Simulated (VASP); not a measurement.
# Ba (Pm-3m) in VASP: a series of runs

Ba is run at these levels: PBEsol; tasks: single point.

Program: VASP 6.6.1. These are calculated values, not measurements. Logs are shortened: lines on timing, memory, paths and dates and some standing lists are left out, and cuts for length are marked.

### 1 The cell of the first run

It takes space group Pm-3m (No. 221, cubic). Conventional cell: a = 3.649 Å, b = 3.649 Å, c = 3.649 Å, α = 90.00°, β = 90.00°, γ = 90.00°. Ba (site symmetry m-3m) has 6 Ba at 3.65 Å within 4.8 Å.

This isn't the form of Ba at room conditions, which is bcc.

### 2 Single point, PBEsol (48.60 Å³/atom)

Input file INCAR:

```
  PREC = Accurate
  ENCUT = 520
  EDIFF = 1E-6
  ISMEAR = -1
  SIGMA = 0.1
  LREAL = False
  LASPH = True
  NELM = 60
  ALGO = Normal
  ISIF = 2
  LWAVE = False
  LCHARG = False
  GGA = PS
  NBANDS = 11
```

Input file KPOINTS:

```
Automatic mesh
0
Gamma
  9 9 9
```

Input file POSCAR:

```
Ba
1.0
    3.6492086223      0.0000000000      0.0000000000
    0.0000000000      3.6492086223      0.0000000000
    0.0000000000      0.0000000000      3.6492086223
Ba
1
Direct
    0.0000000000      0.0000000000      0.0000000000
```

Potentials or basis: VASP PAW PBE potentials, release 64 (Ba_sv).

Command:

```
$ cat potpaw_PBE.64/Ba_sv/POTCAR > POTCAR
$ mpirun -np 1 vasp_std > vasp.out
```

OUTCAR:

```text
PREC = Accurate
   ENCUT = 520
   EDIFF = 1E-6
   ISMEAR = -1
   LREAL = False
   LASPH = True
   NELM = 60
   ISIF = 2
   GGA = PS

 ion  position               nearest neighbor table
   1  0.000  0.000  0.000-

  LATTYP: Found a simple cubic cell.
 ALAT       =     3.6492086223

  Lattice vectors:

 A1 = (   3.6492086223,   0.0000000000,   0.0000000000)
 A2 = (   0.0000000000,   3.6492086223,   0.0000000000)
 A3 = (   0.0000000000,   0.0000000000,   3.6492086223)

Analysis of symmetry for initial positions (statically):
=====================================================================
 Subroutine PRICEL returns:
 Original cell was already a primitive cell.

 Routine SETGRP: Setting up the symmetry group for a
 simple cubic supercell.

 Subroutine GETGRP returns: Found 48 space group operations
 (whereof 48 operations were pure point group operations)
 out of a pool of 48 trial point group operations.

The static configuration has the point symmetry O_h .

Analysis of symmetry for dynamics (positions and initial velocities):
=====================================================================
 Subroutine PRICEL returns:
 Original cell was already a primitive cell.

 Routine SETGRP: Setting up the symmetry group for a
 simple cubic supercell.

 Subroutine GETGRP returns: Found 48 space group operations
 (whereof 48 operations were pure point group operations)
 out of a pool of 48 trial point group operations.

The dynamic configuration has the point symmetry O_h .

 Subroutine INISYM returns: Found 48 space group operations
 (whereof 48 operations are pure point group operations),
 and found     1 'primitive' translations

----------------------------------------------------------------------------------------

                                     Primitive cell

  volume of cell :      48.5955

  direct lattice vectors                    reciprocal lattice vectors
     3.649208622  0.000000000  0.000000000     0.274032017  0.000000000  0.000000000
     0.000000000  3.649208622  0.000000000     0.000000000  0.274032017  0.000000000
     0.000000000  0.000000000  3.649208622     0.000000000  0.000000000  0.274032017

  length of vectors
     3.649208622  3.649208622  3.649208622     0.274032017  0.274032017  0.274032017

  position of ions in fractional coordinates (direct lattice)
     0.000000000  0.000000000  0.000000000

  ion indices of the primitive-cell ions
   primitive index   ion index
                 1           1

----------------------------------------------------------------------------------------

 KPOINTS: Automatic mesh

Automatic generation of k-mesh.
 Grid dimensions read from file:
 generate k-points for:    9    9    9

 Generating k-lattice:

  Cartesian coordinates                     Fractional coordinates (reciprocal lattice)
     0.030448002  0.000000000  0.000000000     0.111111111  0.000000000  0.000000000
     0.000000000  0.030448002  0.000000000     0.000000000  0.111111111  0.000000000
     0.000000000  0.000000000  0.030448002     0.000000000  0.000000000  0.111111111

  Length of vectors
     0.030448002  0.030448002  0.030448002

  Shift w.r.t. Gamma in fractional coordinates (k-lattice)
     0.000000000  0.000000000  0.000000000

 Subroutine IBZKPT returns following result:
 ===========================================

 Found     35 irreducible k-points:

 Following reciprocal coordinates:
            Coordinates               Weight
  0.000000  0.000000  0.000000      1.000000
  0.111111  0.000000  0.000000      6.000000
  0.222222  0.000000  0.000000      6.000000
  0.333333  0.000000  0.000000      6.000000
  0.444444  0.000000  0.000000      6.000000
  0.111111  0.111111  0.000000     12.000000
[... 16 lines left out ...]
  0.333333  0.333333  0.111111     24.000000
  0.444444  0.333333  0.111111     48.000000
 [... further k-points ...]
   k-points           NKPTS =     35   k-points in BZ     NKDIM =     35   number of bands    NBANDS=     11
   number of dos      NEDOS =    301   number of ions     NIONS =      1
   total plane-waves  NPLWV =  21952
   dimension x,y,z NGX =    28 NGY =   28 NGZ =   28
   dimension x,y,z NGXF=    56 NGYF=   56 NGZF=   56
   ions per type =               1
   NGX,Y,Z   is equivalent  to a cutoff of  12.76, 12.76, 12.76 a.u.
   NGXF,Y,Z  is equivalent  to a cutoff of  25.51, 25.51, 25.51 a.u.
 SYSTEM =  unknown system
   PREC   = accura    normal or accurate (medium, high low for compatibility)
   ISTART =      0    job   : 0-new  1-cont  2-samecut
   ICHARG =      2    charge: 1-file 2-atom 10-const
   ISPIN  =      1    spin polarized calculation?
   LNONCOLLINEAR =      F non collinear calculations
   LSORBIT =      F    spin-orbit coupling
   LASPH  =      T    aspherical Exc in radial PAW
   ENCUT  =  520.0 eV  38.22 Ry    6.18 a.u.   6.79  6.79  6.79*2*pi/ulx,y,z
   NELM   =     60;   NELMIN=  2; NELMDL= -5     # of ELM steps
   EDIFF  = 0.1E-05   stopping-criterion for ELM
   LREAL  =      F    real-space projection
   EDIFFG = 0.1E-04   stopping-criterion for IOM
   NSW    =      0    number of steps for IOM
   IBRION =     -1    ionic relax: 0-MD 1-quasi-New 2-CG
   NFREE  =      0    steps in history (QN), initial steepest desc. (CG)
   ISIF   =      2    stress and relaxation
   ISYM   =      2    0-nonsym 1-usesym 2-fastsym
   POTIM  = 0.5000    time-step for ionic-motion
   TEBEG  =    0.0;   TEEND  =   0.0 temperature during run
   PSTRESS=    0.0 pullay stress
   NELECT =      10.0000    total number of electrons
   NUPDOWN=      -1.0000    fix difference up-down
   EMIN   =  10.00;   EMAX   =-10.00  energy-range for DOS
   EFERMI =   0.00;   METHOD = LEGACY
   ISMEAR =    -1;   SIGMA  =   0.10  broadening in eV -4-tet -1-fermi 0-gaus
   EFERMI_NEDOS =   21; number of points for ismear=-14 and -15
   IALGO  =     38    algorithm
   IMIX   =      4    mixing-type and parameters
     AMIX     =   0.40;   BMIX     =  1.00
     AMIX_MAG =   1.60;   BMIX_MAG =  1.00
  volume/ion in A,a.u.               =      48.60       327.94
  Fermi-wavevector in a.u.,A,eV,Ry     =   0.966517  1.826452 12.709950  0.934155
  Thomas-Fermi vector in A             =   2.096325
   LORBIT       =      0    0 simple, 1 ext, 2 COOP (PROOUT), +10 PAW based schemes
   GGA     = PS    functional components
   LHFCALC =     F    Hartree Fock is set to
   AEXX    =    0.0000 exact exchange contribution
   IVDW    =     0    specifies the selected vdW correction
   LEPSILON=     F    determine dielectric tensor
   LRPA    =     F    only Hartree local field effects (RPA)
 non-spin polarized calculation
  energy-cutoff  :      520.00
  volume of cell :       48.60
 maximum number of plane-waves:      1357
 NGX is ok and might be reduce to    28
   NGX = 13   NGY = 13   NGZ = 13

 number of electron      10.0000002 magnetization

 Free energy of the ion-electron system (eV)
  ---------------------------------------------------
  ext. energy  EPLUGINS =         0.00000000
  ---------------------------------------------------
  free energy    TOTEN  =        -1.82105727 eV

  energy without entropy =       -1.78210875  energy(sigma->0) =       -1.80158301

 E-fermi :   2.3891     XC(G=0):  -8.3868

 val. band max:        2.3495474948   @ k =   0.4444   0.1111   0.1111
 cond. band min:       2.4826217018   @ k =   0.1111   0.1111   0.0000
 fundamental gap:      0.1330742070
 Fermi energy:         2.3891344326

 k-point     1 :       0.0000    0.0000    0.0000
  band No.  band energies     occupation
      1     -26.5086      2.00000
      2     -11.0163      2.00000
      3     -11.0163      2.00000
      4     -11.0163      2.00000
      5      -0.1833      2.00000
      6       2.2219      1.68382
      7       2.2219      1.68382
      8       8.5727      0.00000
      9       8.5727      0.00000
     10       8.5727      0.00000
     11      11.4693      0.00000

 k-point     2 :       0.1111    0.0000    0.0000
  band No.  band energies     occupation
      1     -26.4921      2.00000
      2     -11.2001      2.00000
      3     -11.0007      2.00000
      4     -11.0007      2.00000
      5       0.0551      2.00000
      6       2.2941      1.44223
      7       2.5257      0.40669
      8       7.9176      0.00000
      9       7.9176      0.00000
     10       8.6137      0.00000
     11      10.5896      0.00000

 k-point     3 :       0.2222    0.0000    0.0000
  band No.  band energies     occupation
      1     -26.4498      2.00000
      2     -11.6310      2.00000
      3     -10.9609      2.00000
      4     -10.9609      2.00000
      5       0.6133      2.00000
      6       2.4902      0.53368
      7       3.3202      0.00018
      8       6.8535      0.00000
      9       6.8535      0.00000
     10       8.7211      0.00000
     11       9.4252      0.00000

 k-point     4 :       0.3333    0.0000    0.0000
  band No.  band energies     occupation
      1     -26.4009      2.00000
      2     -12.0738      2.00000
      3     -10.9148      2.00000
      4     -10.9148      2.00000
      5       1.2702      1.99997
      6       2.7417      0.05720
      7       3.9681      0.00000
      8       6.0106      0.00000
      9       6.0106      0.00000
     10       8.8500      0.00000
     11       9.2944      0.00000
[... 239 lines left out ...]
 k-point    22 :       0.4444    0.2222    0.1111
  band No.  band energies     occupation
      1     -26.2959      2.00000
      2     -12.2315      2.00000
      3     -11.4406      2.00000
      4     -10.9983      2.00000
      5       2.2548      1.58614
      6       3.1049      0.00156
      7       4.3656      0.00000
      8       4.6286      0.00000
      9       6.8877      0.00000
     10       7.3561      0.00000
     11      10.8957      0.00000

 k-point    23 :       0.3333    0.3333    0.1111
  band No.  band energies     occupation
      1     -26.2803      2.00000
      2     -11.9198      2.00000
      3     -11.8848      2.00000
      4     -10.9833      2.00000
      5       1.8360      1.99211
      6       3.2286      0.00045
      7       5.0643      0.00000
      8       5.1554      0.00000
      9       6.6609      0.00000
     10       6.7462      0.00000
     11      10.7956      0.00000

 k-point    24 :       0.4444    0.3333    0.1111
  band No.  band energies     occupation
      1     -26.2488      2.00000
      2     -12.1591      2.00000
      3     -11.8567      2.00000
      4     -10.9518      2.00000
      5       1.5602      1.99950
      6       3.4497      0.00005
      7       4.7728      0.00000
      8       5.2395      0.00000
      9       6.8507      0.00000
     10       7.7988      0.00000
     11      10.7316      0.00000

 [... further k-points ...]
[... 5 lines left out ...]
  --------------------------------------------------------------------------------------
  -------------------------------------------------------------------------------------
  Total        0.5176784      0.5176784      0.5176784     -0.0000000      0.0000000     -0.0000000
  in kB       17.0676817     17.0676817     17.0676817     -0.0000000      0.0000000     -0.0000000
  external PRESSURE =      17.0676817 kB  Pullay stress =       0.0000000 kB

 VOLUME and BASIS-vectors are now :
 -----------------------------------------------------------------------------
  energy-cutoff  :      520.00
  volume of cell :       48.60
      direct lattice vectors                 reciprocal lattice vectors
     3.649208622  0.000000000  0.000000000     0.274032017  0.000000000  0.000000000
     0.000000000  3.649208622  0.000000000     0.000000000  0.274032017  0.000000000
     0.000000000  0.000000000  3.649208622     0.000000000  0.000000000  0.274032017

 POSITION                                       TOTAL-FORCE (eV/Angst)
 -----------------------------------------------------------------------------------
      0.00000      0.00000      0.00000         0.000000      0.000000      0.000000
 -----------------------------------------------------------------------------------
    total drift:                               -0.000000     -0.000000     -0.000000

  FREE ENERGIE OF THE ION-ELECTRON SYSTEM (eV)
  ---------------------------------------------------
  free  energy   TOTEN  =        -1.8210572681 eV

  energy  without entropy=       -1.7821087471  energy(sigma->0) =       -1.80158301
```

Run time: 5.4 s. Hardware: 1 thread of Intel Xeon 6975P-C (Granite Rapids), shared host; peak memory 0.16 GiB.

What came out:

```yaml
Free_energy: -1.8211 eV
Pressure: 1.7 GPa
Band_gap_on_the_k_mesh: zero (bands 5 and 6 overlap by 0.13 eV)
```

Caveat: the PAW data sets were made with another functional, which shifts forces and pressure a little; spin-orbit coupling is left out, which moves the levels of the heavy elements.

### 3 Single point, PBEsol (50.80 Å³/atom)

This run uses another cell than the first one, of 50.80 Å³/atom.

Input file INCAR:

```
  PREC = Accurate
  ENCUT = 520
  EDIFF = 1E-6
  ISMEAR = -1
  SIGMA = 0.1
  LREAL = F
  LASPH = T
  NELM = 100
  ALGO = Normal
  ISIF = 2
  LWAVE = F
  LCHARG = T
  GGA = PS
  LELF = T
  LVHAR = T
  NBANDS = 11
```

Input file KPOINTS:

```
regular mesh
0
Gamma
  9 9 9
```

Input file POSCAR:

```
Ba
1.0
    3.7036824537      0.0000000000      0.0000000000
    0.0000000000      3.7036824537      0.0000000000
    0.0000000000      0.0000000000      3.7036824537
Ba
1
Direct
    0.0000000000      0.0000000000      0.0000000000
```

Potentials or basis: VASP PAW PBE potentials, release 64 (Ba_sv).

Command:

```
$ cat potpaw_PBE.64/Ba_sv/POTCAR > POTCAR
$ mpirun -np 1 vasp_std > vasp.out
```

OUTCAR:

```text
PREC = Accurate
   ENCUT = 520
   EDIFF = 1E-6
   ISMEAR = -1
   LREAL = F
   LASPH = T
   NELM = 100
   ISIF = 2
   GGA = PS

 ion  position               nearest neighbor table
   1  0.000  0.000  0.000-

  LATTYP: Found a simple cubic cell.
 ALAT       =     3.7036824537

  Lattice vectors:

 A1 = (   3.7036824537,   0.0000000000,   0.0000000000)
 A2 = (   0.0000000000,   3.7036824537,   0.0000000000)
 A3 = (   0.0000000000,   0.0000000000,   3.7036824537)

[... 506 lines left out ...]
      2     -12.3162      2.00000
      3     -12.0453      2.00000
      4     -11.2384      2.00000
      5       1.4478      1.99901
      6       3.1887      0.00011
      7       4.5207      0.00000
      8       4.9363      0.00000
      9       6.4616      0.00000
     10       7.3478      0.00000
     11      10.2298      0.00000

 [... further k-points ...]
[... 5 lines left out ...]
  --------------------------------------------------------------------------------------
  -------------------------------------------------------------------------------------
  Total        0.3726545      0.3726545      0.3726545      0.0000000     -0.0000000      0.0000000
  in kB       11.7521069     11.7521069     11.7521069      0.0000000     -0.0000000      0.0000000
  external PRESSURE =      11.7521069 kB  Pullay stress =       0.0000000 kB

 VOLUME and BASIS-vectors are now :
 -----------------------------------------------------------------------------
  energy-cutoff  :      520.00
  volume of cell :       50.80
      direct lattice vectors                 reciprocal lattice vectors
     3.703682454  0.000000000  0.000000000     0.270001549  0.000000000  0.000000000
     0.000000000  3.703682454  0.000000000     0.000000000  0.270001549  0.000000000
     0.000000000  0.000000000  3.703682454     0.000000000  0.000000000  0.270001549

 POSITION                                       TOTAL-FORCE (eV/Angst)
 -----------------------------------------------------------------------------------
      0.00000      0.00000      0.00000         0.000000      0.000000      0.000000
 -----------------------------------------------------------------------------------
    total drift:                               -0.000000      0.000000     -0.000000

  FREE ENERGIE OF THE ION-ELECTRON SYSTEM (eV)
  ---------------------------------------------------
  free  energy   TOTEN  =        -1.8410271369 eV

  energy  without entropy=       -1.8032018219  energy(sigma->0) =       -1.82211448
```

OSZICAR:

```text
N       E                     dE             d eps       ncg     rms          rms(c)
DAV:   1     0.525830698847E+02    0.52583E+02   -0.44080E+03   770   0.768E+02
DAV:   2     0.539475556573E+00   -0.52044E+02   -0.50441E+02   935   0.141E+02
DAV:   3    -0.180814438586E+01   -0.23476E+01   -0.23275E+01   976   0.297E+01
DAV:   4    -0.186225129431E+01   -0.54107E-01   -0.54045E-01   950   0.431E+00
DAV:   5    -0.186358763211E+01   -0.13363E-02   -0.13362E-02  1030   0.507E-01    0.252E+00
DAV:   6    -0.184820088645E+01    0.15387E-01   -0.16890E-02  1041   0.928E-01    0.143E+00
DAV:   7    -0.184099436784E+01    0.72065E-02   -0.23306E-02  1065   0.110E+00    0.822E-02
DAV:   8    -0.184102776391E+01   -0.33396E-04   -0.44930E-04   925   0.181E-01    0.141E-02
DAV:   9    -0.184102925848E+01   -0.14946E-05   -0.53643E-06  1054   0.163E-02    0.754E-03
DAV:  10    -0.184102719096E+01    0.20675E-05   -0.25192E-06   944   0.904E-03    0.124E-03
DAV:  11    -0.184102713692E+01    0.54042E-07   -0.24389E-08   481   0.125E-03
   1 F= -.18410271E+01 E0= -.18221145E+01  d E =-.378253E-01
```

It took 7.1 s on 1 thread of Intel Xeon 6975P-C (Granite Rapids), shared host; peak memory 0.16 GiB.

What came out:

- Free energy: -1.8410 eV
- Pressure: 1.2 GPa
- Band gap on the k mesh: zero (filled and empty bands overlap)

Levels at points of the mesh, in eV from the Fermi level:
```tsv
k point	band 2	band 3	band 4	band 5	band 6	band 7	band 8	band 9
(0.00, 0.00, 0.00)	-13.50	-13.50	-13.50	-2.58	-0.12	-0.12	5.93	5.93
```

Caveat: the PAW data sets were made with another functional, which shifts forces and pressure a little; spin-orbit coupling is left out, which moves the levels of the heavy elements.

(Continued in part 2 of 2.)
